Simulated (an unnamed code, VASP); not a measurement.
**Si: VASP beside the unnamed code**

Contents of POSCAR:

```
Si
1.0
    3.1514818068      0.0000000000      0.0000000000
   -1.5757409034      2.7292633042      0.0000000000
    0.0000000000      0.0000000000      5.1150218733
Si
2
Direct
    0.3333333333      0.6666666667      0.2500000000
    0.6666666667      0.3333333333      0.7500000000
```

INCAR.step1

```
SYSTEM = Si
ALGO     = Normal         ! electronic algorithm
EDIFF    = 1E-4           ! SCF threshold, eV
ENCUT    = 600            ! plane-wave cutoff, eV
GGA      = PE             ! functional
ISMEAR   = 0              ! smearing method
LASPH    = .TRUE.         ! aspherical terms in the spheres
LCHARG   = .FALSE.        ! write CHGCAR
LREAL    = .FALSE.        ! projectors in reciprocal space
LWAVE    = .TRUE.         ! write WAVECAR
NELM     = 80             ! most SCF steps
PREC     = Accurate       ! precision mode
SIGMA    = 0.1            ! smearing width, eV
```

INCAR.step2

```
SYSTEM = Si
ALGO     = Normal         ! electronic algorithm
EDIFF    = 1E-7           ! SCF threshold, eV
EDIFFG   = -0.04          ! ionic threshold
ENCUT    = 600            ! plane-wave cutoff, eV
IBRION   = 2              ! ionic algorithm
ISIF     = 3              ! what is computed and relaxed
ISMEAR   = 0              ! smearing method
ISTART   = 1            
LASPH    = .TRUE.         ! aspherical terms in the spheres
LCHARG   = .FALSE.        ! write CHGCAR
LMIXTAU  = .TRUE.       
LREAL    = .FALSE.        ! projectors in reciprocal space
LWAVE    = .FALSE.        ! write WAVECAR
METAGGA  = R2SCAN         ! meta-GGA
NELM     = 80             ! most SCF steps
NSW      = 90             ! ionic steps
PREC     = Accurate       ! precision mode
SIGMA    = 0.1            ! smearing width, eV
```

File KPOINTS:

```
k-points
0
G
  6 6 4
  0 0 0
```

Input for the unnamed code:

```yaml
crystal:
  lattice:
    - [3.1514818068, 0.0, 0.0]
    - [-1.5757409034, 2.7292633042, 0.0]
    - [0.0, 0.0, 5.1150218733]
  atoms:
    - { symbol: Si, position: [0.3333333333, 0.6666666667, 0.25] }
    - { symbol: Si, position: [0.6666666667, 0.3333333333, 0.75] }
basis:
  ecutwfc: 500
kpoints:
  mp_grid: { grid: [6, 6, 4] }
hamiltonian:
  xc: r2scan
scf:
  occupations: { method: gaussian, width: 0.1 }
  lower_state_search: "off"
output:
  forces: true
  stress: true
  eigenvalues: true
relax:
  adjacent_minimum: "off"
  f_tol: 0.04
  max_steps: 70
  cell: { stress_tol: 0.4 }
```

Alike in both runs: task relaxation of cell and atoms; functional r2SCAN; k mesh 6 × 6 × 4; occupations gaussian, width 0.1 eV; no spin polarisation.

|  | VASP | unnamed code |
| --- | --- | --- |
| version | VASP 6.6.1 | unnamed code |
| potentials or method | VASP PAW PBE potentials, release 64 (Si), cutoff 600 eV | scalar-relativistic, plane waves, PAW |
| valence electrons in the cell | 8 | 8 |

```csv
,VASP,unnamed code,unnamed code less VASP
"gap on the k mesh at the Fermi level, each at its own relaxed structure (eV)",none,none,-
relaxed volume (Å³/atom),13.63,13.59,-0.035
relaxed length of the cell vector where the two differ most in proportion (Å),2.673,2.670,-0.0035
```

VASP's potentials were made for PBE, not for r2SCAN. A gap of «none» marks a metal or a gap that the smearing closes.

The k mesh is coarse, so the values compare programs but aren't converged. Noted on VASP's run: the volume moved by over 15 %.
